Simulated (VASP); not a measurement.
# Ta2B2O (I4/mmm) in VASP: further runs

Ta2B2O is run at these levels: PBE; tasks: single point, relaxation of cell and atoms.

Everything below comes from runs of VASP 6.6.1. Logs are shortened: lines on timing, memory, paths and dates and some standing lists are left out, and cuts for length are marked.

### 1 The cell of the first run

It takes space group I4/mmm (No. 139, tetragonal). The conventional cell has a = 4.162 Å, b = 4.162 Å, c = 6.894 Å, α = 90.00°, β = 90.00°, γ = 90.00°. Ta (site symmetry -4m2) has 4 B at 2.27 Å and 4 O at 2.70 Å and 4 Ta at 2.94 Å within 3.0 Å. Within 2.3 Å of B (site symmetry 4mm) lie 1 B at 1.62 Å and 4 Ta at 2.27 Å. O (site symmetry 4/mmm) has 10 B at 2.64 to 3.05 Å and 8 Ta at 2.70 Å within 3.5 Å.

The cell was generated, and may not be a known phase.

### 2 Single point, PBE

Contents of INCAR:

```
PREC = Accurate
ENCUT = 600
EDIFF = 1E-6
ISMEAR = 0
SIGMA = 0.15
LREAL = F
LASPH = T
NELM = 120
ALGO = Normal
ISIF = 2
LWAVE = F
LCHARG = F
GGA = PE
NBANDS = 25
GGA_COMPAT = F
```

Contents of KPOINTS:

```
regular mesh
0
Gamma
  5 5 5
```

Contents of POSCAR:

```
Ta2B2O
1.0
   -2.0811637268      2.0811637268      3.4470552523
    2.0811637268     -2.0811637268      3.4470552523
    2.0811637268      2.0811637268     -3.4470552523
Ta B O
2 2 1
Direct
    0.7500000000      0.2500000000      0.5000000000
    0.2500000000      0.7500000000      0.5000000000
    0.3822486930      0.3822486930      0.0000000000
    0.6177513070      0.6177513070      0.0000000000
    0.0000000000      0.0000000000      0.0000000000
```

Potentials or basis: VASP PAW PBE potentials, release 64 (Ta_pv, B, O).

Run with:

```console
$ cat potpaw_PBE.64/Ta_pv/POTCAR potpaw_PBE.64/B/POTCAR potpaw_PBE.64/O/POTCAR > POTCAR
$ mpirun -np 1 vasp_std > vasp.out
```

OUTCAR:

```text
PREC = Accurate
   ENCUT = 600
   EDIFF = 1E-6
   ISMEAR = 0
   LREAL = F
   LASPH = T
   NELM = 120
   ISIF = 2
   GGA = PE

 ion  position               nearest neighbor table
   1  0.750  0.250  0.500-   3 2.27   4 2.27   3 2.27   4 2.27   5 2.70   5 2.70   5 2.70   5 2.70
                             2 2.94   2 2.94   2 2.94   2 2.94   2 3.45   2 3.45
   2  0.250  0.750  0.500-   3 2.27   4 2.27   3 2.27   4 2.27   5 2.70   5 2.70   5 2.70   5 2.70
                             1 2.94   1 2.94   1 2.94   1 2.94   1 3.45   1 3.45
   3  0.382  0.382  0.000-   4 1.62   2 2.27   1 2.27   2 2.27   1 2.27
   4  0.618  0.618  0.000-   3 1.62   1 2.27   2 2.27   1 2.27   2 2.27
   5  0.000  0.000  0.000-   1 2.70   2 2.70   1 2.70   2 2.70   1 2.70   2 2.70   1 2.70   2 2.70

  LATTYP: Found a body centered tetragonal cell.
 ALAT       =     4.1623274536
 C/A-ratio  =     1.6563114223

  Lattice vectors:

 A1 = (  -2.0811637268,   2.0811637268,   3.4470552523)
 A2 = (   2.0811637268,  -2.0811637268,   3.4470552523)
 A3 = (   2.0811637268,   2.0811637268,  -3.4470552523)

Analysis of symmetry for initial positions (statically):
=====================================================================
 Subroutine PRICEL returns:
 Original cell was already a primitive cell.

 Routine SETGRP: Setting up the symmetry group for a
 body centered tetragonal supercell.

 Subroutine GETGRP returns: Found 16 space group operations
 (whereof 16 operations were pure point group operations)
 out of a pool of 16 trial point group operations.

The static configuration has the point symmetry D_4h.

Analysis of symmetry for dynamics (positions and initial velocities):
=====================================================================
 Subroutine PRICEL returns:
 Original cell was already a primitive cell.

 Routine SETGRP: Setting up the symmetry group for a
 body centered tetragonal supercell.

 Subroutine GETGRP returns: Found 16 space group operations
 (whereof 16 operations were pure point group operations)
 out of a pool of 16 trial point group operations.

The dynamic configuration has the point symmetry D_4h.

 Subroutine INISYM returns: Found 16 space group operations
 (whereof 16 operations are pure point group operations),
 and found     1 'primitive' translations

----------------------------------------------------------------------------------------

                                     Primitive cell

  volume of cell :      59.7201

  direct lattice vectors                    reciprocal lattice vectors
    -2.081163727  2.081163727  3.447055252     0.000000000  0.240250199  0.145051345
     2.081163727 -2.081163727  3.447055252     0.240250199  0.000000000  0.145051345
     2.081163727  2.081163727 -3.447055252     0.240250199  0.240250199  0.000000000

  length of vectors
     4.532623394  4.532623394  4.532623394     0.280642211  0.280642211  0.339765090

  position of ions in fractional coordinates (direct lattice)
     0.750000000  0.250000000  0.500000000
     0.250000000  0.750000000  0.500000000
     0.382248693  0.382248693  0.000000000
     0.617751307  0.617751307  0.000000000
     0.000000000  0.000000000  0.000000000

  ion indices of the primitive-cell ions
   primitive index   ion index
                 1           1
                 2           2
                 3           3
                 4           4
                 5           5

----------------------------------------------------------------------------------------

 KPOINTS: regular mesh

Automatic generation of k-mesh.
 Grid dimensions read from file:
 generate k-points for:    5    5    5

 Generating k-lattice:

  Cartesian coordinates                     Fractional coordinates (reciprocal lattice)
     0.000000000  0.048050040  0.029010269     0.200000000 -0.000000000  0.000000000
     0.048050040  0.000000000  0.029010269    -0.000000000  0.200000000  0.000000000
     0.048050040  0.048050040  0.000000000     0.000000000  0.000000000  0.200000000

  Length of vectors
     0.056128442  0.056128442  0.067953018

  Shift w.r.t. Gamma in fractional coordinates (k-lattice)
     0.000000000  0.000000000  0.000000000

 Subroutine IBZKPT returns following result:
 ===========================================

 Found     18 irreducible k-points:

 Following reciprocal coordinates:
            Coordinates               Weight
  0.000000  0.000000  0.000000      1.000000
  0.200000  0.000000 -0.000000      8.000000
  0.400000  0.000000  0.000000      8.000000
  0.200000  0.200000 -0.000000      8.000000
  0.400000  0.200000 -0.000000     16.000000
 -0.400000  0.200000  0.000000     16.000000
[... 10 lines left out ...]
 -0.400000  0.400000  0.400000      4.000000
 -0.400000 -0.400000  0.400000      2.000000
   k-points           NKPTS =     18   k-points in BZ     NKDIM =     18   number of bands    NBANDS=     25
   number of dos      NEDOS =    301   number of ions     NIONS =      5
[... 73 lines left out ...]
      1     -29.4344      2.00000
      2     -29.4166      2.00000
      3     -29.3326      2.00000
      4     -29.3326      2.00000
      5     -28.7952      2.00000
      6     -28.7952      2.00000
[... 17 lines left out ...]
     24      11.4855      0.00000
     25      12.0420      0.00000

 k-point     2 :       0.2000    0.0000   -0.0000
  band No.  band energies     occupation
      1     -29.4351      2.00000
      2     -29.4203      2.00000
      3     -29.2898      2.00000
      4     -29.2837      2.00000
      5     -28.8564      2.00000
      6     -28.8490      2.00000
[... 17 lines left out ...]
     24      11.8974      0.00000
     25      11.9395      0.00000

 k-point     3 :       0.4000    0.0000    0.0000
  band No.  band energies     occupation
      1     -29.4343      2.00000
      2     -29.4284      2.00000
      3     -29.1702      2.00000
      4     -29.1532      2.00000
      5     -29.0054      2.00000
      6     -28.9873      2.00000
[... 17 lines left out ...]
     24      11.7394      0.00000
     25      12.3149      0.00000

 k-point     4 :       0.2000    0.2000   -0.0000
  band No.  band energies     occupation
      1     -29.4580      2.00000
      2     -29.4033      2.00000
      3     -29.3709      2.00000
      4     -29.1323      2.00000
      5     -29.0228      2.00000
      6     -28.7691      2.00000
[... 17 lines left out ...]
     24      11.6743      0.00000
     25      11.7944      0.00000

 k-point     5 :       0.4000    0.2000   -0.0000
  band No.  band energies     occupation
      1     -29.4686      2.00000
      2     -29.3956      2.00000
      3     -29.3478      2.00000
      4     -29.2090      2.00000
      5     -28.9532      2.00000
      6     -28.8082      2.00000
[... 17 lines left out ...]
     24      11.3574      0.00000
     25      11.8798      0.00000

 k-point     6 :      -0.4000    0.2000    0.0000
  band No.  band energies     occupation
      1     -29.4617      2.00000
      2     -29.3984      2.00000
      3     -29.3373      2.00000
      4     -29.2187      2.00000
      5     -28.9467      2.00000
      6     -28.8138      2.00000
[... 17 lines left out ...]
     24      11.0544      0.00000
     25      11.3907      0.00000
[... 225 lines left out ...]
 k-point    15 :      -0.2000   -0.4000    0.2000
  band No.  band energies     occupation
      1     -29.5099      2.00000
      2     -29.3577      2.00000
      3     -29.2991      2.00000
      4     -29.2926      2.00000
      5     -28.8499      2.00000
      6     -28.8430      2.00000
[... 17 lines left out ...]
     24      11.7163      0.00000
     25      12.1177      0.00000

 k-point    16 :      -0.2000   -0.2000    0.2000
  band No.  band energies     occupation
      1     -29.4819      2.00000
      2     -29.3787      2.00000
      3     -29.3384      2.00000
      4     -29.3384      2.00000
      5     -28.7917      2.00000
      6     -28.7917      2.00000
[... 17 lines left out ...]
     24      11.8891      0.00000
     25      11.9924      0.00000

 k-point    17 :      -0.4000    0.4000    0.4000
  band No.  band energies     occupation
      1     -29.5556      2.00000
      2     -29.3185      2.00000
      3     -29.3049      2.00000
      4     -29.2981      2.00000
      5     -28.8460      2.00000
      6     -28.8393      2.00000
[... 17 lines left out ...]
     24      11.3700      0.00000
     25      11.8429      0.00000

 k-point    18 :      -0.4000   -0.4000    0.4000
  band No.  band energies     occupation
      1     -29.5578      2.00000
      2     -29.3477      2.00000
      3     -29.3477      2.00000
      4     -29.3169      2.00000
      5     -28.7861      2.00000
      6     -28.7861      2.00000
[... 17 lines left out ...]
     24      11.4409      0.00000
     25      11.8629      0.00000

------------------------ aborting loop because EDIFF is reached ----------------------------------------

  FORCE on cell =-STRESS in cart. coord.  units (eV):
  Direction    XX          YY          ZZ          XY          YZ          ZX
  --------------------------------------------------------------------------------------
  -------------------------------------------------------------------------------------
  Total        0.0882898      0.0882898     -0.0332674      0.0000000      0.0000000      0.0000000
  in kB        2.3686462      2.3686462     -0.8924998      0.0000000      0.0000000      0.0000000
  external PRESSURE =       1.2815976 kB  Pullay stress =       0.0000000 kB

 VOLUME and BASIS-vectors are now :
 -----------------------------------------------------------------------------
  energy-cutoff  :      600.00
  volume of cell :       59.72
      direct lattice vectors                 reciprocal lattice vectors
    -2.081163727  2.081163727  3.447055252     0.000000000  0.240250199  0.145051345
     2.081163727 -2.081163727  3.447055252     0.240250199  0.000000000  0.145051345
     2.081163727  2.081163727 -3.447055252     0.240250199  0.240250199  0.000000000

 POSITION                                       TOTAL-FORCE (eV/Angst)
 -----------------------------------------------------------------------------------
      0.00000      2.08116      1.72353        -0.000000     -0.000000     -0.000000
      2.08116      0.00000      1.72353        -0.000000     -0.000000     -0.000000
      0.00000      0.00000      2.63526        -0.000000     -0.000000     -0.007782
      0.00000      0.00000      4.25885         0.000000      0.000000      0.007782
      0.00000      0.00000      0.00000        -0.000000     -0.000000     -0.000000
 -----------------------------------------------------------------------------------
    total drift:                               -0.000000      0.000000     -0.000000

  FREE ENERGIE OF THE ION-ELECTRON SYSTEM (eV)
  ---------------------------------------------------
  free  energy   TOTEN  =       -41.4822029134 eV

  energy  without entropy=      -41.4467522331  energy(sigma->0) =      -41.46447757
```

It took 52 s on 1 thread of Intel Xeon (Emerald Rapids), shared host; peak memory 0.22 GiB.

Results:

- Free energy: -41.4822 eV
- Pressure: 0.1 GPa
- Largest force: 0.008 eV/Å
- Band gap on the k mesh: zero (bands 17 and 18 overlap by 1.74 eV)

Forces on the atoms (eV/Å):
```
Ta   0.000  0.000  0.000
Ta   0.000  0.000  0.000
B    0.000  0.000 -0.008
B    0.000  0.000  0.008
O    0.000  0.000  0.000
```

Levels at points of the mesh, in eV from the Fermi level:
```csv
k point,band 14,band 15,band 16,band 17,band 18,band 19,band 20,band 21
"(0.00, 0.00, 0.00)",-2.14,-0.89,-0.89,1.31,1.39,1.39,4.17,4.31
```

Caveat: spin-orbit coupling is left out, which moves the levels of the heavy elements.

### 3 Relaxation of cell and atoms, PBE

This run uses another cell than the first one, of 14.28 Å³/atom.

Contents of INCAR:

```
SYSTEM = Ta2B2O
PREC = Accurate
ENCUT = 600
EDIFF = 1E-7
ISMEAR = 0
SIGMA = 0.15
LREAL = .FALSE.
LASPH = .TRUE.
NELM = 120
ALGO = Normal
ISIF = 3
LWAVE = .FALSE.
LCHARG = .FALSE.
GGA = PE
IBRION = 2
NSW = 36
EDIFFG = -0.08
GGA_COMPAT = .FALSE.
NELMIN = 4
```

Contents of KPOINTS:

```
regular mesh
0
G
  4 4 4
  0 0 0
```

Contents of POSCAR:

```
Ta2B2O
1.0
   -2.2968291600      2.2968291600      3.3826394500
    2.2968291600     -2.2968291600      3.3826394500
    2.2968291600      2.2968291600     -3.3826394500
Ta B O
2 2 1
Direct
    0.2976555400      0.2976555400      0.0000000000
    0.7023444600      0.7023444600      0.0000000000
    0.7500000000      0.2500000000      0.5000000000
    0.2500000000      0.7500000000      0.5000000000
    0.0000000000      0.0000000000      0.0000000000
```

Potentials or basis: VASP PAW PBE potentials, release 64 (Ta_pv, B, O).

Run with:

```console
$ cat potpaw_PBE.64/Ta_pv/POTCAR potpaw_PBE.64/B/POTCAR potpaw_PBE.64/O/POTCAR > POTCAR
$ mpirun -np 1 vasp_std > vasp.out
```

It took 7.7 min on 1 thread of Intel Xeon 8481C, shared host; peak memory 0.27 GiB.

It converged, with:

* Free energy: -44.4873 eV
* Relaxed volume: 18.09 Å³/atom
* Relaxed cell: a = 5.867 Å, b = 5.867 Å, c = 5.867 Å, α = 137.69°, β = 137.69°, γ = 61.38°
* Space group after relaxing (to 0.1 Å): I4/mmm (No. 139)
* Energy gained by relaxing: 918.3 meV/atom
* Ionic steps: 14
* Pressure after relaxing: -0.1 GPa
* Largest force after relaxing: 0.055 eV/Å
* Band gap on the k mesh: zero (bands 17 and 18 overlap by 0.28 eV)

Forces in eV/Å, atoms in the order of the input:
```
Ta   0.000  0.000 -0.055
Ta   0.000  0.000  0.055
B    0.000  0.000  0.000
B    0.000  0.000  0.000
O    0.000  0.000  0.000
```

Stress tensor (GPa, compression positive):
```
-0.28  0.00  0.00
 0.00 -0.28  0.00
 0.00  0.00  0.41
```

Step by step:
| step | energy change (eV) | largest force (eV/Å) | pressure (GPa) | volume (Å³) |
| --- | --- | --- | --- | --- |
| 1 | 0.0000 | 4.4831 | -3.37 | 71.38 |
| 2 | -0.8386 | 0.8572 | 20.43 | 68.31 |
| 3 | -0.8908 | 0.7351 | 14.21 | 68.90 |
| 4 | -1.7245 | 0.0803 | 1.50 | 79.26 |
| 5 | -1.8849 | 1.1082 | -4.18 | 87.40 |
| 6 | -2.3022 | 0.0618 | -7.92 | 91.33 |
| 7 | -2.9228 | 0.9055 | -15.79 | 102.97 |
| 8 | -3.7839 | 1.0321 | -12.60 | 99.64 |
| 9 | -4.3377 | 1.2210 | -8.21 | 95.76 |
| 10 | -4.2452 | 1.9648 | 3.37 | 87.14 |
| 11 | -4.5143 | 1.4737 | -3.98 | 92.47 |
| 12 | -4.5173 | 1.5028 | -3.59 | 92.17 |
| 13 | -4.5885 | 0.2628 | 0.71 | 90.14 |
| 14 | -4.5914 | 0.0553 | -0.05 | 90.46 |

Final structure:
```xyz
5
Lattice="-2.1172 2.1172 5.0452 2.1172 -2.1172 5.0452 2.1172 2.1172 -5.0452" Properties=species:S:1:pos:R:3 pbc="T T T"
Ta    0.0000    0.0000    1.8892
Ta    0.0000    0.0000    8.2012
B     0.0000    2.1172    2.5226
B     2.1172    0.0000    2.5226
O     0.0000    0.0000    0.0000
```

Levels at points of the mesh, in eV from the Fermi level:
```csv
k point,band 15,band 16,band 17,band 18,band 19,band 20
"(0.00, 0.00, 0.00)",-1.60,-0.45,-0.06,1.78,1.78,3.76
"(0.50, 0.00, 0.00)",-1.67,-1.44,-0.60,0.18,3.00,3.34
"(0.50, 0.50, 0.00)",-0.97,-0.95,-0.38,0.80,1.79,2.63
"(0.50, 0.50, 0.50)",-1.25,-0.25,-0.02,0.76,0.76,4.10
```

Caveat: the k points lie up to 0.40 Å⁻¹ apart in the final cell; the volume moved by over 15 % at a fixed basis, so the end points are rough; spin-orbit coupling is left out, which moves the levels of the heavy elements; the relaxation stopped at a loose force limit of 0.08 eV/Å, so its end isn't a converged minimum.

### 4 Single point, PBE

This run uses another cell than the first one, of 18.22 Å³/atom.

Contents of INCAR:

```
SYSTEM = Ta2B2O
  PREC = Accurate
  ENCUT = 600
  EDIFF = 1E-6
  ISMEAR = 0
  SIGMA = 0.15
  LREAL = .False.
  LASPH = .True.
  NELM = 120
  ALGO = Normal
  ISIF = 2
  LWAVE = .False.
  LCHARG = .False.
  GGA = PE
  NBANDS = 25
  GGA_COMPAT = .False.
```

Contents of KPOINTS:

```
regular mesh
0
Gamma
  4 4 4
  0 0 0
```

Contents of POSCAR:

```
Ta2B2O
1.0
   -2.0909958600      2.0909958600      5.2077553838
    2.0909958600     -2.0909958600      5.2077553838
    2.0909958600      2.0909958600     -5.2077553838
Ta B O
2 2 1
Direct
    0.1828325173      0.1828325173      0.0000000000
    0.8171674827      0.8171674827      0.0000000000
    0.7500000000      0.2500000000      0.5000000000
    0.2500000000      0.7500000000      0.5000000000
    0.0000000000      0.0000000000      0.0000000000
```

Run with:

```console
$ cat potpaw_PBE.64/Ta_pv/POTCAR potpaw_PBE.64/B/POTCAR potpaw_PBE.64/O/POTCAR > POTCAR
$ mpirun -np 1 vasp_std > vasp.out
```

Wall time 77 s (1 thread of Intel Xeon 8481C, shared host); peak memory 0.34 GiB.

The run converged. Its results:

```
Free energy            : -44.7416 eV
Pressure               : 0.5 GPa
Largest force          : 0.058 eV/Å
Band gap on the k mesh : zero (bands 17 and 18 overlap by 0.48 eV)
```

Forces on the atoms (eV/Å):
```
Ta   0.000  0.000  0.058
Ta   0.000  0.000 -0.058
B    0.000  0.000  0.000
B    0.000  0.000  0.000
O    0.000  0.000  0.000
```

Stress tensor (GPa, compression positive):
```
0.15 0.00 0.00
0.00 0.15 0.00
0.00 0.00 1.25
```

Levels at points of the mesh, in eV from the Fermi level:
| k point | band 15 | band 16 | band 17 | band 18 | band 19 | band 20 |
| --- | --- | --- | --- | --- | --- | --- |
| (0.00, 0.00, 0.00) | -1.94 | -0.81 | 0.03 | 1.69 | 1.69 | 3.88 |
| (0.50, 0.00, 0.00) | -1.66 | -1.57 | -0.64 | 0.03 | 2.61 | 3.26 |
| (0.50, 0.50, 0.00) | -0.89 | -0.87 | -0.25 | 0.85 | 1.64 | 2.46 |
| (0.50, 0.50, 0.50) | -1.49 | -0.65 | 0.07 | 0.70 | 0.70 | 3.79 |

Caveat: the k points lie up to 0.40 Å⁻¹ apart; spin-orbit coupling is left out, which moves the levels of the heavy elements.

### 5 Overview

| task | cell | k mesh | gap on the mesh (eV) | pressure (GPa) | largest force (eV/Å) |
| --- | --- | --- | --- | --- | --- |
| single point | a = 4.533 Å, angles 125.3, 125.3, 81.0°, 5 atoms, atomic positions A | 5 × 5 × 5 | none | 0.1 | 0.01 |
| relaxation of cell and atoms | relaxed from a = 4.690 Å, angles 121.4, 121.4, 87.7°, 5 atoms, atomic positions B | 4 × 4 × 4 | none | -0.1 | 0.06 |
| single point | a = 5.989 Å, angles 139.1, 139.1, 59.2°, 5 atoms, atomic positions C | 4 × 4 × 4 | none | 0.5 | 0.06 |

Alike in all rows: level PBE; potentials or basis VASP PAW PBE potentials, release 64 (Ta_pv, B, O); no spin polarisation; cutoff (eV) 600; smearing gaussian 0.15 eV.

Caveats: some runs use coarse meshes; spin-orbit coupling is left out, which moves the levels of the heavy elements; the volume moved by over 15 % at a fixed basis, so the end points are rough (at least some runs); the relaxation stopped at a loose force limit of 0.08 eV/Å, so its end isn't a converged minimum (at least some runs).

Absolute energies hang on the potentials; compare differences alone.
